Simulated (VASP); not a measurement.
Here is a VASP 6.6.1 calculation.

File INCAR:

```
PREC = Accurate
ENCUT = 600
EDIFF = 1E-7
ISMEAR = 0
SIGMA = 0.1
LREAL = F
LASPH = T
NELM = 200
ALGO = Normal
ISIF = 3
LWAVE = F
LCHARG = F
GGA = PE
IBRION = 2
NSW = 90
EDIFFG = -0.04
GGA_COMPAT = F
NELMIN = 4
LMAXMIX = 6
```

Contents of KPOINTS:

```
Automatic mesh
0
Gamma
  4 4 4
```

File POSCAR:

```
Ho3F2
1.0
    4.6052104600      0.0000000000      0.0000000000
    0.0000000000      4.6052104600      0.0000000000
    0.0000000000      0.0000000000      4.6052104600
Ho F
3 2
Direct
    0.5000000000      0.0000000000      0.0000000000
    0.0000000000      0.5000000000      0.0000000000
    0.0000000000      0.0000000000      0.5000000000
    0.5000000000      0.5000000000      0.5000000000
    0.0000000000      0.0000000000      0.0000000000
```

Potentials or basis: VASP PAW PBE potentials, release 64 (Ho_3, F), 4f in core.

Launch:

```bash
$ cat potpaw_PBE.64/Ho_3/POTCAR potpaw_PBE.64/F/POTCAR > POTCAR
$ mpirun -np 1 vasp_std > vasp.out
```

**Question.** Predict the band gap on the k mesh.

**Answer.** Zero (an odd number of electrons rules out a gap without spin polarisation).

**Question.** Predict the relaxed cell.

**Answer.** a = 4.838 Å, b = 4.838 Å, c = 4.838 Å, α = 90.00°, β = 90.00°, γ = 90.00°.

**Question.** Predict the space group after relaxing (to 0.1 Å).

**Answer.** Pm-3m (No. 221).

Final structure:
```yaml
crystal:
  lattice:
    - [4.83769, 0.00000, 0.00000]
    - [0.00000, 4.83769, 0.00000]
    - [0.00000, 0.00000, 4.83769]
  atoms:
    - { symbol: Ho, position: [0.50000, 0.00000, 0.00000] }
    - { symbol: Ho, position: [0.00000, 0.50000, 0.00000] }
    - { symbol: Ho, position: [0.00000, 0.00000, 0.50000] }
    - { symbol: F, position: [0.50000, 0.50000, 0.50000] }
    - { symbol: F, position: [0.00000, 0.00000, 0.00000] }
```

Caveat: spin-orbit coupling is left out, which moves the levels of the heavy elements; the 4f electrons are frozen in the core, so they carry no moment and show no levels; the run has no spin polarisation. With open d or f shells a metallic result of PBE can be an artefact of self-interaction; +U or a hybrid may open a gap.

Run time: the PBE cell relaxation behind this (5 atoms in its input) took 50 s on one MPI rank of Intel Xeon Platinum 8488C (Sapphire Rapids). The host was shared, so the time is rough.
